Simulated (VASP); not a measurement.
A run of VASP 6.6.1:

File INCAR:

```
SYSTEM = HfPRu
PREC = Accurate
ENCUT = 520
EDIFF = 1E-7
ISMEAR = 0
SIGMA = 0.1
LREAL = .FALSE.
LASPH = .TRUE.
NELM = 80
ALGO = Normal
ISIF = 2
LWAVE = .FALSE.
LCHARG = .FALSE.
GGA = PS
NBANDS = 54
```

The input KPOINTS:

```
Automatic mesh
0
G
  6 6 10
  0 0 0
```

Contents of POSCAR:

```
HfPRu
1.0
    6.5717191201      0.0000000000      0.0000000000
   -3.2858595600      5.6912757046      0.0000000000
    0.0000000000      0.0000000000      3.8768277091
Hf P Ru
3 3 3
Direct
    0.0000000000      0.5850114046      0.5000000000
    0.4149885954      0.4149885954      0.5000000000
    0.5850114046      0.0000000000      0.5000000000
    0.6666666667      0.3333333333      0.0000000000
    0.3333333333      0.6666666667      0.0000000000
    0.0000000000      0.0000000000      0.5000000000
    0.2447262540      0.0000000000      0.0000000000
    0.7552737460      0.7552737460      0.0000000000
    0.0000000000      0.2447262540      0.0000000000
```

Potentials or basis: VASP PAW PBE potentials, release 64 (Hf_pv, P, Ru_pv).

Command:

```console
$ cat potpaw_PBE.64/Hf_pv/POTCAR potpaw_PBE.64/P/POTCAR potpaw_PBE.64/Ru_pv/POTCAR > POTCAR
$ mpirun -np 1 vasp_std > vasp.out
```

Hardware: 1 thread of Intel(R) Xeon(R) Platinum 8488C (Sapphire Rapids), with other jobs on the host.

Task: How long does it take, and how much memory?

Result: Wall time 5.5 min on 1 thread of Intel(R) Xeon(R) Platinum 8488C (Sapphire Rapids) (shared host), peak memory 0.44 GiB. Counts: scf iterations 16, k points 42.
